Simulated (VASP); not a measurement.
The system is Ga2SeS3.

```
Ga Se S
1.0
     4.18943    0.00000    0.00000
    -2.09471    3.62815    0.00000
     0.00000    0.00000    9.41886
Ga Se S
2 1 3
Direct
  0.33333 0.66667 0.00000
  0.66667 0.33333 0.00000
  0.00000 0.00000 0.50000
  0.00000 0.00000 0.23807
  0.00000 0.00000 0.76193
  0.00000 0.00000 0.00000
```

The cell was generated, and may not be a known phase.

```yaml
Program: VASP 6.6.1
Task: relaxation of cell and atoms
Functional: PBE
Potentials_or_basis: VASP PAW PBE potentials, release 64 (Ga_d, Se, S)
Cutoff: 500 eV
k_mesh: 3 × 3 × 2
Occupations: gaussian, width 0.15 eV
Spin: no spin polarisation
```

At the start: pressure 10.3 GPa; volume 23.86 Å³/atom.

Where does the relaxation end?

Over 9 steps the energy falls by 441.2 meV/atom and the volume is 36.84 Å³/atom (+54.4 %); space group P6/mmm (No. 191, to 0.1 Å) before and after.

Step by step:
| step | energy change (eV) | largest force (eV/Å) | pressure (GPa) | volume (Å³) |
| --- | --- | --- | --- | --- |
| 1 | 0.0000 | 1.9643 | 10.31 | 143.17 |
| 2 | -1.7175 | 1.1879 | 1.35 | 177.20 |
| 3 | -2.1504 | 1.0319 | 0.14 | 197.39 |
| 4 | -2.3087 | 0.9378 | -2.55 | 241.90 |
| 5 | -2.3594 | 0.9596 | -1.96 | 227.37 |
| 6 | -2.4181 | 1.3301 | 0.96 | 225.20 |
| 7 | -2.6310 | 0.1055 | -0.65 | 226.44 |
| 8 | -2.6311 | 0.0791 | -0.62 | 226.41 |
| 9 | -2.6471 | 0.0127 | -0.24 | 221.04 |

Final structure:
```
CELL_PARAMETERS angstrom
5.15144 0.00000 0.00000
-2.57572 4.46128 0.00000
0.00000 0.00000 9.61780
ATOMIC_POSITIONS crystal
Ga 0.33333 0.66667 0.00000
Ga 0.66667 0.33333 0.00000
Se 0.00000 0.00000 0.50000
S 0.00000 0.00000 0.26544
S 0.00000 0.00000 0.73456
S 0.00000 0.00000 0.00000
```

Caveat: the k points lie up to 0.47 Å⁻¹ apart in the final cell; the volume moved by over 15 % at a fixed basis, so the end points are rough.

Time and hardware: the PBE cell relaxation behind this (6 atoms in its input) took 4.6 min of wall time on one MPI rank of Intel Xeon (Emerald Rapids). Launch command: `mpirun -np 1 vasp_std > vasp.out`. The host was shared with other jobs.
